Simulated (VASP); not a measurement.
# NbC in VASP: further runs

NbC is run at these levels: PBE; tasks: single point.

All numbers are computed with VASP 6.6.1; they aren't measurements. Logs are shortened: lines on timing, memory, paths and dates and some standing lists are left out, and cuts for length are marked.

### 1 The cell of the first run

It takes space group Fm-3m (No. 225, cubic). The conventional cell has a = 4.452 Å, b = 4.452 Å, c = 4.452 Å, α = 90.00°, β = 90.00°, γ = 90.00°. Within 2.9 Å of Nb (site symmetry m-3m) lie 6 C at 2.23 Å. Within 2.9 Å of C (site symmetry m-3m) lie 6 Nb at 2.23 Å.

### 2 Single point, PBE

INCAR

```
SYSTEM = NbC
  PREC = Accurate
  ENCUT = 600
  EDIFF = 1E-6
  ISMEAR = 0
  SIGMA = 0.1
  LREAL = .False.
  LASPH = .True.
  NELM = 120
  ALGO = Normal
  ISIF = 2
  LWAVE = .False.
  LCHARG = .False.
  GGA = PE
  NBANDS = 16
  ISYM = 0
  GGA_COMPAT = .False.
```

KPOINTS

```
Automatic mesh
0
Gamma
  4 4 4
  0.85 0.51 0.81
```

POSCAR

```
NbC
1.0
    0.0000000000      2.2258954753      2.2258954753
    2.2258954753      0.0000000000      2.2258954753
    2.2258954753      2.2258954753      0.0000000000
Nb C
1 1
Direct
    0.0000000000      0.0000000000      0.0000000000
    0.5000000000      0.5000000000      0.5000000000
```

Potentials or basis: VASP PAW PBE potentials, release 64 (Nb_sv, C).

Command:

```sh
$ cat potpaw_PBE.64/Nb_sv/POTCAR potpaw_PBE.64/C/POTCAR > POTCAR
$ mpirun -np 1 vasp_std > vasp.out
```

OUTCAR:

```text
SYSTEM = NbC
   PREC = Accurate
   ENCUT = 600
   EDIFF = 1E-6
   ISMEAR = 0
   LREAL = .False.
   LASPH = .True.
   NELM = 120
   ISIF = 2
   GGA = PE
   ISYM = 0

 ion  position               nearest neighbor table
   1  0.000  0.000  0.000-   2 2.23   2 2.23   2 2.23   2 2.23   2 2.23   2 2.23
   2  0.500  0.500  0.500-   1 2.23   1 2.23   1 2.23   1 2.23   1 2.23   1 2.23

IMPORTANT INFORMATION: All symmetrisations will be switched off!
NOSYMM: (Re-)initialisation of all symmetry stuff for point group C_1.

----------------------------------------------------------------------------------------

                                     Primitive cell

  volume of cell :      22.0569

  direct lattice vectors                    reciprocal lattice vectors
     0.000000000  2.225895475  2.225895475    -0.224628697  0.224628697  0.224628697
     2.225895475  0.000000000  2.225895475     0.224628697 -0.224628697  0.224628697
     2.225895475  2.225895475  0.000000000     0.224628697  0.224628697 -0.224628697

  length of vectors
     3.147891570  3.147891570  3.147891570     0.389068316  0.389068316  0.389068316

  position of ions in fractional coordinates (direct lattice)
     0.000000000  0.000000000  0.000000000
     0.500000000  0.500000000  0.500000000

  ion indices of the primitive-cell ions
   primitive index   ion index
                 1           1
                 2           2

----------------------------------------------------------------------------------------

 KPOINTS: Automatic mesh

Automatic generation of k-mesh.
 Grid dimensions read from file:
 generate k-points for:    4    4    4

 Generating k-lattice:

  Cartesian coordinates                     Fractional coordinates (reciprocal lattice)
    -0.056157174  0.056157174  0.056157174     0.250000000  0.000000000  0.000000000
     0.056157174 -0.056157174  0.056157174     0.000000000  0.250000000  0.000000000
     0.056157174  0.056157174 -0.056157174     0.000000000  0.000000000  0.250000000

  Length of vectors
     0.097267079  0.097267079  0.097267079

  Shift w.r.t. Gamma in fractional coordinates (k-lattice)
     0.850000000  0.510000000  0.810000000

 Subroutine IBZKPT returns following result:
 ===========================================

 Found   1536 irreducible k-points:

 Following reciprocal coordinates:
            Coordinates               Weight
 -0.037500 -0.122500 -0.047500      2.000000
 -0.047500 -0.037500 -0.122500      2.000000
[... 40 lines left out ...]
   NELM   =    120;   NELMIN=  2; NELMDL= -5     # of ELM steps
   EDIFF  = 0.1E-05   stopping-criterion for ELM
   LREAL  =      F    real-space projection
   EDIFFG = 0.1E-04   stopping-criterion for IOM
   NSW    =      0    number of steps for IOM
   IBRION =     -1    ionic relax: 0-MD 1-quasi-New 2-CG
   NFREE  =      0    steps in history (QN), initial steepest desc. (CG)
   ISIF   =      2    stress and relaxation
   ISYM   =      0    0-nonsym 1-usesym 2-fastsym
   POTIM  = 0.5000    time-step for ionic-motion
   TEBEG  =    0.0;   TEEND  =   0.0 temperature during run
   PSTRESS=    0.0 pullay stress
   NELECT =      17.0000    total number of electrons
   NUPDOWN=      -1.0000    fix difference up-down
   EMIN   =  10.00;   EMAX   =-10.00  energy-range for DOS
   EFERMI =   0.00;   METHOD = LEGACY
   ISMEAR =     0;   SIGMA  =   0.10  broadening in eV -4-tet -1-fermi 0-gaus
   EFERMI_NEDOS =   21; number of points for ismear=-14 and -15
   IALGO  =     38    algorithm
   IMIX   =      4    mixing-type and parameters
     AMIX     =   0.40;   BMIX     =  1.00
     AMIX_MAG =   1.60;   BMIX_MAG =  1.00
  volume/ion in A,a.u.               =      11.03        74.42
  Fermi-wavevector in a.u.,A,eV,Ry     =   1.500985  2.836450 30.653330  2.252956
  Thomas-Fermi vector in A             =   2.612414
   LORBIT       =      0    0 simple, 1 ext, 2 COOP (PROOUT), +10 PAW based schemes
   GGA     = PE    functional components
   LHFCALC =     F    Hartree Fock is set to
   AEXX    =    0.0000 exact exchange contribution
   IVDW    =     0    specifies the selected vdW correction
   LEPSILON=     F    determine dielectric tensor
   LRPA    =     F    only Hartree local field effects (RPA)
 non-spin polarized calculation
 Gauss-broadening in eV      SIGMA  =   0.10
  energy-cutoff  :      600.00
  volume of cell :       22.06
 maximum number of plane-waves:       751
 NGX is ok and might be reduce to    28

 number of electron      17.0000001 magnetization

 Free energy of the ion-electron system (eV)
  ---------------------------------------------------
  ext. energy  EPLUGINS =         0.00000000
  ---------------------------------------------------
  free energy    TOTEN  =       -20.53674640 eV

  energy without entropy =      -20.53115983  energy(sigma->0) =      -20.53395311

 E-fermi :  12.9820     XC(G=0): -13.1494

 val. band max:       12.9543391799   @ k =   0.1750  -0.2400   0.2975
 cond. band min:      12.9892382951   @ k =  -0.1275  -0.2125  -0.4525
 fundamental gap:      0.0348991152
 Fermi energy:        12.9820376338

 k-point     1 :      -0.0375   -0.1225   -0.0475
  band No.  band energies     occupation
      1     -42.9446      2.00000
      2     -18.7435      2.00000
      3     -18.6759      2.00000
      4     -18.6588      2.00000
      5      -0.5021      2.00000
      6      10.4617      2.00000
[... 433 lines left out ...]
      3     -18.6759      2.00000
      4     -18.6588      2.00000
      5      -0.5021      2.00000
      6      10.4617      2.00000
[... 8 lines left out ...]
     15      23.3952      0.00000
     16      33.2091      0.00000

 [... further k-points ...]

------------------------ aborting loop because EDIFF is reached ----------------------------------------

  FORCE on cell =-STRESS in cart. coord.  units (eV):
  Direction    XX          YY          ZZ          XY          YZ          ZX
  --------------------------------------------------------------------------------------
  -------------------------------------------------------------------------------------
  Total        0.8930889      0.8930837      0.8930822     -0.0000001      0.0000005      0.0000011
  in kB       64.8725502     64.8721701     64.8720646     -0.0000073      0.0000346      0.0000808
  external PRESSURE =      64.8722616 kB  Pullay stress =       0.0000000 kB

 VOLUME and BASIS-vectors are now :
 -----------------------------------------------------------------------------
  energy-cutoff  :      600.00
  volume of cell :       22.06
      direct lattice vectors                 reciprocal lattice vectors
     0.000000000  2.225895475  2.225895475    -0.224628697  0.224628697  0.224628697
     2.225895475  0.000000000  2.225895475     0.224628697 -0.224628697  0.224628697
     2.225895475  2.225895475  0.000000000     0.224628697  0.224628697 -0.224628697

 POSITION                                       TOTAL-FORCE (eV/Angst)
 -----------------------------------------------------------------------------------
      0.00000      0.00000      0.00000        -0.000001     -0.000001      0.000000
      2.22590      2.22590      2.22590         0.000001      0.000001     -0.000000
 -----------------------------------------------------------------------------------
    total drift:                               -0.000002     -0.000002      0.000001

  FREE ENERGIE OF THE ION-ELECTRON SYSTEM (eV)
  ---------------------------------------------------
  free  energy   TOTEN  =       -20.5367463990 eV

  energy  without entropy=      -20.5311598277  energy(sigma->0) =      -20.53395311
```

It took 21 min on 1 thread of Intel Xeon 8259CL, shared host; peak memory 0.72 GiB.

What came out:

```yaml
Free_energy: -20.5367 eV
Pressure: 6.5 GPa
Band_gap_on_the_k_mesh: zero (an odd number of electrons rules out a gap without spin polarisation)
```

Levels at points of the mesh, in eV from the Fermi level:
```tsv
k point	band 5	band 6	band 7	band 8	band 9	band 10	band 11	band 12
(-0.04, -0.12, -0.05)	-13.48	-2.52	-2.28	-2.21	-1.35	-0.62	0.16	1.36
```

Caveat: the k points lie up to 0.61 Å⁻¹ apart, too coarse for converged energies and pressures of a metal; an odd number of electrons without spin polarisation forces a metal; a magnetic or distorted state may lie lower.

### 3 Single point, PBE

This run uses another cell than the first one, of 11.45 Å³/atom.

INCAR

```
SYSTEM = NbC
  ALGO = Normal
  EDIFF = 1E-6
  ENCUT = 600
  GGA = PE
  GGA_COMPAT = .FALSE.
  ISIF = 2
  ISMEAR = 0
  ISYM = 0
  LASPH = .TRUE.
  LCHARG = .TRUE.
  LELF = .TRUE.
  LREAL = .FALSE.
  LVHAR = .TRUE.
  LWAVE = .FALSE.
  NBANDS = 16
  NELM = 120
  PREC = Accurate
  SIGMA = 0.1
```

KPOINTS

```
Automatic mesh
0
Gamma
  4 4 4
  0.5 0.5 0.5
```

POSCAR

```
NbC
1.0
    0.0000000000      2.2540454612      2.2540454612
    2.2540454612      0.0000000000      2.2540454612
    2.2540454612      2.2540454612      0.0000000000
Nb C
1 1
Direct
    0.0000000000      0.0000000000      0.0000000000
    0.5000000000      0.5000000000      0.5000000000
```

Potentials or basis: VASP PAW PBE potentials, release 64 (Nb_sv, C).

Command:

```sh
$ cat potpaw_PBE.64/Nb_sv/POTCAR potpaw_PBE.64/C/POTCAR > POTCAR
$ mpirun -np 1 vasp_std > vasp.out
```

Wall time 2.1 min (1 thread of Intel Xeon 8259CL, shared host); peak memory 0.2 GiB.

It converged, with:

```
Free energy            : -20.4962 eV
Pressure               : -4.4 GPa
Band gap on the k mesh : zero (an odd number of electrons rules out a gap without spin polarisation)
```

Levels at points of the mesh, in eV from the Fermi level:
```csv
k point,band 6,band 7,band 8,band 9,band 10,band 11
"(0.12, 0.12, 0.12)",-2.86,-2.48,-2.48,-0.93,-0.93,0.14
```

Caveat: the k points lie up to 0.60 Å⁻¹ apart, too coarse for converged energies and pressures of a metal; an odd number of electrons without spin polarisation forces a metal; a magnetic or distorted state may lie lower.

### 4 Single point, PBE

This run uses another cell than the first one, of 8.33 Å³/atom.

INCAR

```
  PREC = Accurate
  ENCUT = 600
  EDIFF = 1E-6
  ISMEAR = 0
  SIGMA = 0.1
  LREAL = False
  LASPH = True
  NELM = 120
  ALGO = Normal
  ISIF = 2
  LWAVE = False
  LCHARG = False
  GGA = PE
  NBANDS = 16
  GGA_COMPAT = False
```

KPOINTS

```
regular mesh
0
Gamma
  10 10 10
```

POSCAR

```
NbC
1.0
    0.0000000000      2.0267840345      2.0267840345
    2.0267840345      0.0000000000      2.0267840345
    2.0267840345      2.0267840345      0.0000000000
Nb C
1 1
Direct
    0.0000000000      0.0000000000      0.0000000000
    0.5000000000      0.5000000000      0.5000000000
```

Potentials or basis: VASP PAW PBE potentials, release 64 (Nb_sv, C).

Command:

```sh
$ cat potpaw_PBE.64/Nb_sv/POTCAR potpaw_PBE.64/C/POTCAR > POTCAR
$ mpirun -np 1 vasp_std > vasp.out
```

OUTCAR:

```text
PREC = Accurate
   ENCUT = 600
   EDIFF = 1E-6
   ISMEAR = 0
   LREAL = False
   LASPH = True
   NELM = 120
   ISIF = 2
   GGA = PE

 ion  position               nearest neighbor table
   1  0.000  0.000  0.000-   2 2.03   2 2.03   2 2.03   2 2.03   2 2.03   2 2.03
   2  0.500  0.500  0.500-   1 2.03   1 2.03   1 2.03   1 2.03   1 2.03   1 2.03

  LATTYP: Found a face centered cubic cell.
 ALAT       =     4.0535680690

  Lattice vectors:

 A1 = (   0.0000000000,   2.0267840345,   2.0267840345)
[... 642 lines left out ...]
------------------------ aborting loop because EDIFF is reached ----------------------------------------

  FORCE on cell =-STRESS in cart. coord.  units (eV):
  Direction    XX          YY          ZZ          XY          YZ          ZX
  --------------------------------------------------------------------------------------
  -------------------------------------------------------------------------------------
  Total       17.5999745     17.5999745     17.5999745      0.0000000      0.0000000      0.0000000
  in kB     1693.4415107   1693.4415107   1693.4415107      0.0000000      0.0000000      0.0000000
  external PRESSURE =    1693.4415107 kB  Pullay stress =       0.0000000 kB

 VOLUME and BASIS-vectors are now :
 -----------------------------------------------------------------------------
  energy-cutoff  :      600.00
  volume of cell :       16.65
      direct lattice vectors                 reciprocal lattice vectors
     0.000000000  2.026784034  2.026784034    -0.246696240  0.246696240  0.246696240
     2.026784034  0.000000000  2.026784034     0.246696240 -0.246696240  0.246696240
     2.026784034  2.026784034  0.000000000     0.246696240  0.246696240 -0.246696240

 POSITION                                       TOTAL-FORCE (eV/Angst)
 -----------------------------------------------------------------------------------
      0.00000      0.00000      0.00000         0.000000     -0.000000      0.000000
      2.02678      2.02678      2.02678        -0.000000      0.000000     -0.000000
 -----------------------------------------------------------------------------------
    total drift:                                0.000000     -0.000000     -0.000000

  FREE ENERGIE OF THE ION-ELECTRON SYSTEM (eV)
  ---------------------------------------------------
  free  energy   TOTEN  =       -18.1559337854 eV

  energy  without entropy=      -18.1538158470  energy(sigma->0) =      -18.15487482
```

It took 26 s on 1 thread of Intel Xeon 8259CL, shared host; peak memory 0.15 GiB.

Results:

```yaml
Free_energy: -18.1559 eV
Pressure: 169.3 GPa
Band_gap_on_the_k_mesh: zero (an odd number of electrons rules out a gap without spin polarisation)
```

Caveat: the cell stands under pressure; an odd number of electrons without spin polarisation forces a metal; a magnetic or distorted state may lie lower.

### 5 Single point, PBE

This run uses another cell than the first one, of 11.45 Å³/atom.

INCAR

```
PREC = Accurate
ENCUT = 600
EDIFF = 1E-6
ISMEAR = -4
SIGMA = 0.1
LREAL = F
LASPH = T
NELM = 120
ALGO = Normal
ISIF = 2
LWAVE = F
LCHARG = F
GGA = PE
NELECT = 19.0
ISYM = 0
NBANDS = 16
GGA_COMPAT = F
```

KPOINTS

```
Automatic mesh
0
Gamma
  11 2 3
```

POSCAR

```
NbC
1.0
    0.0000000000      2.2540454612      2.2540454612
    2.2540454612      0.0000000000      2.2540454612
    2.2540454612      2.2540454612      0.0000000000
Nb C
1 1
Direct
    0.0000000000      0.0000000000      0.0000000000
    0.5000000000      0.5000000000      0.5000000000
```

Command:

```sh
$ cat potpaw_PBE.64/Nb_sv/POTCAR potpaw_PBE.64/C/POTCAR > POTCAR
$ mpirun -np 1 vasp_std > vasp.out
```

Run time: 56 s. Hardware: 1 thread of Intel Xeon 8259CL, shared host; peak memory 0.16 GiB.

The run converged. Its results:

```
Free energy : 6.6369 eV
```

Levels at points of the mesh, in eV from the Fermi level:
```
           k point  band 5  band 6  band 7  band 8  band 9  band 10  band 11  band 12  band 13  band 14
(0.00, 0.00, 0.00)  -16.09   -3.39   -3.35   -3.31   -2.69    -2.67    -2.66    -1.41    -1.37     4.43
(0.00, 0.50, 0.00)  -12.20  -10.16   -7.29   -7.26    0.41     0.45     1.54     2.64     7.06     7.08
```

Caveat: the k points lie up to 1.00 Å⁻¹ apart, too coarse for converged energies and pressures of a metal; the cell carries a net charge on a neutralising background, which shifts energy and pressure; the cell is charged against a uniform background, so pressure and absolute levels hang on convention; an odd number of electrons without spin polarisation forces a metal; a magnetic or distorted state may lie lower; tetrahedron occupations give inexact forces and stress in metals.

### 6 Single point, PBE

This run uses another cell than the first one, of 11.45 Å³/atom.

INCAR

```
SYSTEM = NbC
PREC     = Accurate       ! precision mode
ENCUT    = 520            ! plane-wave cutoff, eV
EDIFF    = 1E-6           ! SCF threshold, eV
ISMEAR   = 0              ! smearing method
SIGMA    = 0.1            ! smearing width, eV
LREAL    = .False.        ! projectors in reciprocal space
LASPH    = .True.         ! aspherical terms in the spheres
NELM     = 120            ! most SCF steps
ALGO     = Normal         ! electronic algorithm
ISIF     = 2              ! what is computed and relaxed
LWAVE    = .False.        ! write WAVECAR
LCHARG   = .False.        ! write CHGCAR
GGA      = PE             ! functional
NBANDS   = 16             ! bands
GGA_COMPAT= .False.
```

KPOINTS

```
regular mesh
0
Gamma
  4 4 4
  0 0 0
```

POSCAR

```
NbC
1.0
    0.0000000000      2.2540454612      2.2540454612
    2.2540454612      0.0000000000      2.2540454612
    2.2540454612      2.2540454612      0.0000000000
Nb C
1 1
Direct
    0.0000563431     -0.0000070983      0.0001428543
    0.4995655675      0.5000544662      0.4988947736
```

Potentials or basis: VASP PAW PBE potentials, release 64 (Nb_sv, C).

Command:

```sh
$ cat potpaw_PBE.64/Nb_sv/POTCAR potpaw_PBE.64/C/POTCAR > POTCAR
$ mpirun -np 1 vasp_std > vasp.out
```

Wall time 20 s (1 thread of Intel Xeon 8259CL, shared host); peak memory 0.14 GiB.

The run converged. Its results:

```
Free energy            : -20.3787 eV
Pressure               : -3.5 GPa
Largest force          : 0.032 eV/Å
Band gap on the k mesh : zero (an odd number of electrons rules out a gap without spin polarisation)
```

Forces on the atoms (eV/Å):
```
Nb  -0.018 -0.026 -0.006
C    0.018  0.026  0.006
```

Levels at points of the mesh, in eV from the Fermi level:
| k point | band 5 | band 6 | band 7 | band 8 | band 9 | band 10 | band 11 | band 12 |
| --- | --- | --- | --- | --- | --- | --- | --- | --- |
| (0.00, 0.00, 0.00) | -13.08 | -1.10 | -1.10 | -1.09 | 0.05 | 0.05 | 0.05 | 0.50 |
| (0.50, 0.00, 0.00) | -9.54 | -7.19 | -4.77 | -4.77 | 2.21 | 2.21 | 3.61 | 5.91 |
| (0.00, 0.50, 0.00) | -9.54 | -7.19 | -4.77 | -4.77 | 2.21 | 2.21 | 3.61 | 5.91 |
| (0.00, 0.00, 0.50) | -9.54 | -7.19 | -4.77 | -4.77 | 2.21 | 2.21 | 3.61 | 5.91 |
| (0.50, 0.50, 0.50) | -9.54 | -7.19 | -4.77 | -4.77 | 2.21 | 2.21 | 3.61 | 5.91 |
| (0.50, 0.50, 0.00) | -11.71 | -3.86 | -3.63 | -1.06 | -1.06 | 2.06 | 3.25 | 3.25 |
| (0.00, 0.50, 0.50) | -11.71 | -3.86 | -3.63 | -1.06 | -1.06 | 2.06 | 3.25 | 3.25 |
| (0.50, 0.00, 0.50) | -11.71 | -3.86 | -3.63 | -1.06 | -1.06 | 2.06 | 3.25 | 3.25 |

Caveat: the k points lie up to 0.60 Å⁻¹ apart, too coarse for converged energies and pressures of a metal; an odd number of electrons without spin polarisation forces a metal; a magnetic or distorted state may lie lower.

### 7 Overview

| cell | k mesh | cutoff (eV) | gap on the mesh (eV) | pressure (GPa) |
| --- | --- | --- | --- | --- |
| a = 3.148 Å, angles 60.0°, 2 atoms, atomic positions A | 4 × 4 × 4, shifted | 600 | none | 6.5 |
| a = 3.188 Å, angles 60.0°, 2 atoms, atomic positions A | 4 × 4 × 4, shifted | 600 | none | -4.4 |
| a = 2.866 Å, angles 60.0°, 2 atoms, atomic positions A | 10 × 10 × 10 | 600 | none | 169.3 |
| a = 3.188 Å, angles 60.0°, 2 atoms, atomic positions B | 4 × 4 × 4 | 520 | none | -3.5 |

Alike in all rows: task single point; level PBE; potentials or basis VASP PAW PBE potentials, release 64 (Nb_sv, C); no spin polarisation; smearing gaussian 0.1 eV.

Caveats: some runs use coarse meshes; an odd number of electrons without spin polarisation forces a metal; a magnetic or distorted state may lie lower; the cell stands under pressure (at least some runs).

Absolute energies hang on the potentials; compare differences alone.

The gap in the log of VASP goes by the Fermi energy; the results here count the filled bands.